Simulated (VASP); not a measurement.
Crystal: KBr.

```xyz
2
Lattice="4.1509 0.0000 0.0000 0.0000 4.1509 0.0000 0.0000 0.0000 4.1509" Properties=species:S:1:pos:R:3 pbc="T T T"
K     0.0000    0.0000    0.0000
Br    2.0754    2.0754    2.0754
```

* Program: VASP 6.6.1
* Task: relaxation of cell and atoms
* Functional: PBEsol
* Potentials or basis: VASP PAW PBE potentials, release 64 (K_sv, Br)
* Cutoff: 500 eV
* k mesh: 6 × 6 × 6
* Occupations: fermi-dirac, width 0.03 eV
* Spin: no spin polarisation

At the start: pressure -2.0 GPa; volume 35.76 Å³/atom.

Question: How do energy, volume and symmetry change on relaxing?

Answer: Over 4 steps the energy falls by 37.9 meV/atom and the volume is 30.45 Å³/atom (-14.8 %); space group Pm-3m (No. 221, to 0.1 Å) before and after.

Step by step:
```tsv
step	energy change (eV)	largest force (eV/Å)	pressure (GPa)	volume (Å³)
1	0.0000	0.0000	-1.99	71.52
2	-0.0477	0.0000	-1.37	67.03
3	-0.0750	0.0000	-0.27	62.00
4	-0.0758	0.0000	0.05	60.90
```

Final structure:
```xyz
2
Lattice="3.9344 0.0000 0.0000 0.0000 3.9344 0.0000 0.0000 0.0000 3.9344" Properties=species:S:1:pos:R:3 pbc="T T T"
K     0.0000    0.0000    0.0000
Br    1.9672    1.9672    1.9672
```

Caveat: the PAW data sets were made with another functional, which shifts forces and pressure a little.

The PBEsol cell relaxation behind this (2 atoms in its input) took 30 s of wall time on one MPI rank of Intel Xeon 6975P-C (Granite Rapids). Launch command: `mpirun -np 1 vasp_std > vasp.out`. The host was shared with other jobs.
